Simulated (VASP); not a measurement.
# Nb2SiO (P4/mmm) in VASP: a series of runs

Runs on Nb2SiO. Level: PBE. Tasks: relaxation of cell and atoms, single point.

All numbers are computed with VASP 6.6.1; they aren't measurements. Logs are shortened: lines on timing, memory, paths and dates and some standing lists are left out, and cuts for length are marked.

### 1 The cell of the first run

Symmetry: P4/mmm, No. 123, tetragonal system. The conventional cell has a = 3.713 Å, b = 3.713 Å, c = 3.908 Å, α = 90.00°, β = 90.00°, γ = 90.00°. Nb (site symmetry mmm) has 4 Nb at 2.63 Å and 4 Si at 2.70 Å and 4 O at 2.70 Å within 3.5 Å. Si (site symmetry 4/mmm) has 4 O at 2.63 Å and 8 Nb at 2.70 Å within 3.5 Å. O (site symmetry 4/mmm) has 4 Si at 2.63 Å and 8 Nb at 2.70 Å within 3.5 Å.

The cell was generated, and may not be a known phase.

### 2 Relaxation of cell and atoms, PBE

Input file INCAR:

```
SYSTEM = Nb2SiO
PREC = Accurate
ENCUT = 600
EDIFF = 1E-7
ISMEAR = 0
SIGMA = 0.15
LREAL = .FALSE.
LASPH = .TRUE.
NELM = 120
ALGO = Normal
ISIF = 3
LWAVE = .FALSE.
LCHARG = .FALSE.
GGA = PE
IBRION = 2
NSW = 36
EDIFFG = -0.08
GGA_COMPAT = .FALSE.
NELMIN = 4
```

Input file KPOINTS:

```
Automatic mesh
0
G
  4 4 4
  0 0 0
```

Input file POSCAR:

```
Nb2SiO
1.0
    3.7133752400      0.0000000000      0.0000000000
    0.0000000000      3.7133752400      0.0000000000
    0.0000000000      0.0000000000      3.9082750300
Nb Si O
2 1 1
Direct
    0.5000000000      0.0000000000      0.5000000000
    0.0000000000      0.5000000000      0.5000000000
    0.5000000000      0.5000000000      0.0000000000
    0.0000000000      0.0000000000      0.0000000000
```

Potentials or basis: VASP PAW PBE potentials, release 64 (Nb_sv, Si, O).

Launch:

```console
cat potpaw_PBE.64/Nb_sv/POTCAR potpaw_PBE.64/Si/POTCAR potpaw_PBE.64/O/POTCAR > POTCAR
mpirun -np 1 vasp_std > vasp.out
```

OUTCAR:

```text
SYSTEM = Nb2SiO
   PREC = Accurate
   ENCUT = 600
   EDIFF = 1E-7
   ISMEAR = 0
   LREAL = .FALSE.
   LASPH = .TRUE.
   NELM = 120
   ISIF = 3
   GGA = PE
   IBRION = 2
   NSW = 36
   EDIFFG = -0.08
   NELMIN = 4

 ion  position               nearest neighbor table
   1  0.500  0.000  0.500-   2 2.63   2 2.63   2 2.63   2 2.63   3 2.70   3 2.70   3 2.70   3 2.70

   2  0.000  0.500  0.500-   1 2.63   1 2.63   1 2.63   1 2.63   3 2.70   3 2.70   3 2.70   3 2.70

   3  0.500  0.500  0.000-   1 2.70   2 2.70   1 2.70   2 2.70   1 2.70   1 2.70   2 2.70   2 2.70

   4  0.000  0.000  0.000-

  LATTYP: Found a simple tetragonal cell.
 ALAT       =     3.7133752400
 C/A-ratio  =     1.0524858861

  Lattice vectors:

 A1 = (   3.7133752400,   0.0000000000,   0.0000000000)
 A2 = (   0.0000000000,   3.7133752400,   0.0000000000)
 A3 = (   0.0000000000,   0.0000000000,   3.9082750300)

Analysis of symmetry for initial positions (statically):
=====================================================================
 Subroutine PRICEL returns:
 Original cell was already a primitive cell.

 Routine SETGRP: Setting up the symmetry group for a
 simple tetragonal supercell.

 Subroutine GETGRP returns: Found 16 space group operations
 (whereof 16 operations were pure point group operations)
 out of a pool of 16 trial point group operations.

The static configuration has the point symmetry D_4h.

Analysis of symmetry for dynamics (positions and initial velocities):
=====================================================================
 Subroutine PRICEL returns:
 Original cell was already a primitive cell.

 Routine SETGRP: Setting up the symmetry group for a
 simple tetragonal supercell.

 Subroutine GETGRP returns: Found 16 space group operations
 (whereof 16 operations were pure point group operations)
 out of a pool of 16 trial point group operations.

The dynamic configuration has the point symmetry D_4h.

 Subroutine INISYM returns: Found 16 space group operations
 (whereof 16 operations are pure point group operations),
 and found     1 'primitive' translations

----------------------------------------------------------------------------------------

                                     Primitive cell

  volume of cell :      53.8918

  direct lattice vectors                    reciprocal lattice vectors
     3.713375240  0.000000000  0.000000000     0.269296781  0.000000000  0.000000000
     0.000000000  3.713375240  0.000000000     0.000000000  0.269296781  0.000000000
     0.000000000  0.000000000  3.908275030     0.000000000  0.000000000  0.255867356

  length of vectors
     3.713375240  3.713375240  3.908275030     0.269296781  0.269296781  0.255867356

  position of ions in fractional coordinates (direct lattice)
     0.500000000  0.000000000  0.500000000
     0.000000000  0.500000000  0.500000000
     0.500000000  0.500000000  0.000000000
     0.000000000  0.000000000  0.000000000

  ion indices of the primitive-cell ions
   primitive index   ion index
                 1           1
                 2           2
                 3           3
                 4           4

----------------------------------------------------------------------------------------

 KPOINTS: Automatic mesh

Automatic generation of k-mesh.
 Grid dimensions read from file:
 generate k-points for:    4    4    4

 Generating k-lattice:

  Cartesian coordinates                     Fractional coordinates (reciprocal lattice)
     0.067324195  0.000000000  0.000000000     0.250000000  0.000000000  0.000000000
     0.000000000  0.067324195  0.000000000     0.000000000  0.250000000  0.000000000
     0.000000000  0.000000000  0.063966839     0.000000000  0.000000000  0.250000000

  Length of vectors
     0.067324195  0.067324195  0.063966839

  Shift w.r.t. Gamma in fractional coordinates (k-lattice)
     0.000000000  0.000000000  0.000000000

 Subroutine IBZKPT returns following result:
 ===========================================

 Found     18 irreducible k-points:

 Following reciprocal coordinates:
            Coordinates               Weight
  0.000000  0.000000  0.000000      1.000000
  0.250000  0.000000  0.000000      4.000000
  0.500000  0.000000  0.000000      2.000000
  0.250000  0.250000  0.000000      4.000000
  0.500000  0.250000  0.000000      4.000000
  0.500000  0.500000  0.000000      1.000000
[... 10 lines left out ...]
  0.500000  0.250000  0.500000      4.000000
  0.500000  0.500000  0.500000      1.000000
   k-points           NKPTS =     18   k-points in BZ     NKDIM =     18   number of bands    NBANDS=     22
   number of dos      NEDOS =    301   number of ions     NIONS =      4
   total plane-waves  NPLWV =  28800
   dimension x,y,z NGX =    30 NGY =   30 NGZ =   32
   dimension x,y,z NGXF=    60 NGYF=   60 NGZF=   64
   ions per type =               2   1   1
   NGX,Y,Z   is equivalent  to a cutoff of  13.43, 13.43, 13.61 a.u.
   NGXF,Y,Z  is equivalent  to a cutoff of  26.86, 26.86, 27.22 a.u.
 SYSTEM =  Nb2SiO
   PREC   = accura    normal or accurate (medium, high low for compatibility)
   ISTART =      0    job   : 0-new  1-cont  2-samecut
   ICHARG =      2    charge: 1-file 2-atom 10-const
   ISPIN  =      1    spin polarized calculation?
   LNONCOLLINEAR =      F non collinear calculations
   LSORBIT =      F    spin-orbit coupling
   LASPH  =      T    aspherical Exc in radial PAW
   ENCUT  =  600.0 eV  44.10 Ry    6.64 a.u.   7.42  7.42  7.81*2*pi/ulx,y,z
   NELM   =    120;   NELMIN=  4; NELMDL= -5     # of ELM steps
   EDIFF  = 0.1E-06   stopping-criterion for ELM
   LREAL  =      F    real-space projection
   EDIFFG = -.8E-01   stopping-criterion for IOM
   NSW    =     36    number of steps for IOM
   IBRION =      2    ionic relax: 0-MD 1-quasi-New 2-CG
   NFREE  =      1    steps in history (QN), initial steepest desc. (CG)
   ISIF   =      3    stress and relaxation
   ISYM   =      2    0-nonsym 1-usesym 2-fastsym
   POTIM  = 0.5000    time-step for ionic-motion
   TEBEG  =    0.0;   TEEND  =   0.0 temperature during run
   PSTRESS=    0.0 pullay stress
   NELECT =      36.0000    total number of electrons
   NUPDOWN=      -1.0000    fix difference up-down
   EMIN   =  10.00;   EMAX   =-10.00  energy-range for DOS
   EFERMI =   0.00;   METHOD = LEGACY
   ISMEAR =     0;   SIGMA  =   0.15  broadening in eV -4-tet -1-fermi 0-gaus
   EFERMI_NEDOS =   21; number of points for ismear=-14 and -15
   IALGO  =     38    algorithm
   IMIX   =      4    mixing-type and parameters
     AMIX     =   0.40;   BMIX     =  1.00
     AMIX_MAG =   1.60;   BMIX_MAG =  1.00
  volume/ion in A,a.u.               =      13.47        90.92
  Fermi-wavevector in a.u.,A,eV,Ry     =   1.431094  2.704375 27.865128  2.048029
  Thomas-Fermi vector in A             =   2.550868
   LORBIT       =      0    0 simple, 1 ext, 2 COOP (PROOUT), +10 PAW based schemes
   GGA     = PE    functional components
   LHFCALC =     F    Hartree Fock is set to
   AEXX    =    0.0000 exact exchange contribution
   IVDW    =     0    specifies the selected vdW correction
   LEPSILON=     F    determine dielectric tensor
   LRPA    =     F    only Hartree local field effects (RPA)
 conjugate gradient relaxation of ions
 non-spin polarized calculation
 Gauss-broadening in eV      SIGMA  =   0.15
  energy-cutoff  :      600.00
  volume of cell :       53.89
 maximum number of plane-waves:      1824
 NGX is ok and might be reduce to    30
   NGX = 15   NGY = 15   NGZ = 15

--------------------------------------- Ionic step        1  -------------------------------------------

 number of electron      35.9999997 magnetization

 Free energy of the ion-electron system (eV)
  ---------------------------------------------------
  ext. energy  EPLUGINS =         0.00000000
  ---------------------------------------------------
  free energy    TOTEN  =       -29.98070179 eV

  energy without entropy =      -29.91427814  energy(sigma->0) =      -29.94748997

------------------------ aborting loop because EDIFF is reached ----------------------------------------

  FORCE on cell =-STRESS in cart. coord.  units (eV):
  Direction    XX          YY          ZZ          XY          YZ          ZX
  --------------------------------------------------------------------------------------
  -------------------------------------------------------------------------------------
  Total        9.2099860      9.2099860     -2.8044926      0.0000000      0.0000000      0.0000000
  in kB      273.8083942    273.8083942    -83.3761969      0.0000000      0.0000000      0.0000000
  external PRESSURE =     154.7468638 kB  Pullay stress =       0.0000000 kB
[... 95 lines left out ...]
  FREE ENERGIE OF THE ION-ELECTRON SYSTEM (eV)
  ---------------------------------------------------
  free  energy   TOTEN  =       -30.9007956720 eV

  energy  without entropy=      -30.8629059380  energy(sigma->0) =      -30.88185081

 E-fermi :   9.7671     XC(G=0): -11.7971

 val. band max:        9.7188224581   @ k =   0.0000   0.0000   0.2500
 cond. band min:       9.7943776938   @ k =   0.5000   0.0000   0.2500
 fundamental gap:      0.0755552357
 Fermi energy:         9.7670612257

 k-point     1 :       0.0000    0.0000    0.0000
  band No.  band energies     occupation
      1     -45.6518      2.00000
      2     -45.5639      2.00000
      3     -21.9191      2.00000
      4     -21.9191      2.00000
      5     -21.5153      2.00000
      6     -21.4295      2.00000
[... 424 lines left out ...]
      6     -21.7774      2.00000
[... 14 lines left out ...]
     21      10.4973      0.00000
     22      10.4973      0.00000

[... ionic steps 4 to 8 ...]

--------------------------------------- Ionic step        9  -------------------------------------------

 number of electron      36.0000004 magnetization

------------------------ aborting loop because EDIFF is reached ----------------------------------------

  FORCE on cell =-STRESS in cart. coord.  units (eV):
  Direction    XX          YY          ZZ          XY          YZ          ZX
  --------------------------------------------------------------------------------------
  -------------------------------------------------------------------------------------
  Total        0.2858702      0.2858702     -0.7138082      0.0000000     -0.0000000      0.0000000
  in kB        8.2673022      8.2673022    -20.6431687      0.0000000     -0.0000000      0.0000000
  external PRESSURE =      -1.3695214 kB  Pullay stress =       0.0000000 kB
[... 61 lines left out ...]
  energy  without entropy=      -32.5508085239  energy(sigma->0) =      -32.57252383

--------------------------------------- Ionic step       11  -------------------------------------------

 number of electron      35.9999999 magnetization

 Free energy of the ion-electron system (eV)
  ---------------------------------------------------
  ext. energy  EPLUGINS =         0.00000000
  ---------------------------------------------------
  free energy    TOTEN  =       -32.59506832 eV

  energy without entropy =      -32.55273086  energy(sigma->0) =      -32.57389959

 E-fermi :  11.1978     XC(G=0): -12.2922

 val. band max:       11.1693171031   @ k =   0.2500   0.0000   0.0000
 cond. band min:      11.2152137310   @ k =   0.5000   0.5000   0.2500
 fundamental gap:      0.0458966279
 Fermi energy:        11.1978123376

 k-point     1 :       0.0000    0.0000    0.0000
  band No.  band energies     occupation
      1     -44.1151      2.00000
      2     -44.0147      2.00000
      3     -20.4668      2.00000
      4     -20.4668      2.00000
      5     -19.9391      2.00000
      6     -19.9390      2.00000
[... 470 lines left out ...]
  FREE ENERGIE OF THE ION-ELECTRON SYSTEM (eV)
  ---------------------------------------------------
  free  energy   TOTEN  =       -32.5950683207 eV

  energy  without entropy=      -32.5527308606  energy(sigma->0) =      -32.57389959

 reached required accuracy - stopping structural energy minimisation
```

It took 3.9 min on 1 thread of Intel Xeon 8481C, shared host; peak memory 0.19 GiB.

Results:

| Item | Value |
| --- | --- |
| Free energy | -32.5951 eV |
| Relaxed volume | 13.83 Å³/atom |
| Relaxed cell | a = 4.327 Å, b = 4.327 Å, c = 2.955 Å, α = 90.00°, β = 90.00°, γ = 90.00° |
| Space group after relaxing (to 0.1 Å) | P4/mmm (No. 123) |
| Energy gained by relaxing | 653.6 meV/atom |
| Ionic steps | 11 |
| Pressure after relaxing | 0.0 GPa |
| Band gap on the k mesh | zero (bands 18 and 19 overlap by 2.35 eV) |

The path:
| step | energy change (eV) | largest force (eV/Å) | pressure (GPa) | volume (Å³) |
| --- | --- | --- | --- | --- |
| 1 | 0.0000 | 0.0000 | 15.47 | 53.89 |
| 2 | -0.9183 | 0.0000 | -15.66 | 64.28 |
| 3 | -0.9201 | 0.0000 | -13.83 | 63.33 |
| 4 | -1.8633 | 0.0000 | -14.70 | 62.12 |
| 5 | -2.2185 | 0.0000 | -14.52 | 61.17 |
| 6 | -2.3655 | 0.0000 | -8.81 | 58.51 |
| 7 | -2.4060 | 0.0000 | -13.04 | 60.10 |
| 8 | -2.5704 | 0.0000 | 6.72 | 53.52 |
| 9 | -2.6098 | 0.0000 | -0.14 | 55.40 |
| 10 | -2.6135 | 0.0000 | -0.04 | 55.36 |
| 11 | -2.6144 | 0.0000 | 0.04 | 55.33 |

Final structure:
```
Nb Si O
1.0
     4.32707    0.00000    0.00000
     0.00000    4.32707    0.00000
     0.00000    0.00000    2.95522
Nb Si O
2 1 1
Direct
  0.50000 0.00000 0.50000
  0.00000 0.50000 0.50000
  0.50000 0.50000 0.00000
  0.00000 0.00000 0.00000
```

Caveat: the k points lie up to 0.53 Å⁻¹ apart in the final cell, too coarse for converged energies and pressures of a metal; a cell axis changed by over 15 % at a fixed basis, so the end point is rough.

### 3 Single point, PBE

This run uses another cell than the first one, of 13.14 Å³/atom.

Input file INCAR:

```
ALGO = Normal
EDIFF = 1E-6
ENCUT = 600
GGA = PE
GGA_COMPAT = F
ISIF = 2
ISMEAR = 0
LASPH = T
LCHARG = F
LREAL = F
LWAVE = F
NBANDS = 26
NELM = 120
PREC = Accurate
SIGMA = 0.15
```

Input file KPOINTS:

```
k-points
0
Gamma
  5 5 2
```

Input file POSCAR:

```
Nb2SiO
1.0
    2.8182110301      0.0000000000      0.0000000000
    0.0000000000      2.8182110301      0.0000000000
    0.0000000000      0.0000000000      6.6183775830
Nb Si O
2 1 1
Direct
    0.5000000000      0.5000000000      0.2201279068
    0.5000000000      0.5000000000      0.7798720932
    0.0000000000      0.0000000000      0.5000000000
    0.0000000000      0.0000000000      0.0000000000
```

Potentials or basis: VASP PAW PBE potentials, release 64 (Nb_sv, Si, O).

Launch:

```console
cat potpaw_PBE.64/Nb_sv/POTCAR potpaw_PBE.64/Si/POTCAR potpaw_PBE.64/O/POTCAR > POTCAR
mpirun -np 1 vasp_std > vasp.out
```

Wall time 17 s (1 thread of Intel Xeon 8481C, shared host); peak memory 0.18 GiB.

It converged, with:

| Item | Value |
| --- | --- |
| Free energy | -33.5859 eV |
| Pressure | -0.4 GPa |
| Largest force | 0.042 eV/Å |
| Band gap on the k mesh | zero (bands 18 and 19 overlap by 1.33 eV) |

Forces on the atoms (eV/Å):
```
Nb   0.000  0.000 -0.042
Nb   0.000  0.000  0.042
Si   0.000  0.000  0.000
O    0.000  0.000  0.000
```

Stress tensor (GPa, compression positive):
```
-0.36  0.00  0.00
 0.00 -0.36  0.00
 0.00  0.00 -0.60
```

Levels at points of the mesh, in eV from the Fermi level:
```tsv
k point	band 15	band 16	band 17	band 18	band 19	band 20	band 21	band 22
(0.00, 0.00, 0.00)	-3.33	-2.83	-2.74	1.19	1.31	1.31	2.17	2.42
(0.00, 0.00, 0.50)	-3.14	-2.96	-1.57	-0.71	1.14	1.14	2.55	2.55
```

Caveat: the k points lie up to 0.47 Å⁻¹ apart, too coarse for converged energies and pressures of a metal.

The gap in the log of VASP goes by the Fermi energy; the results here count the filled bands.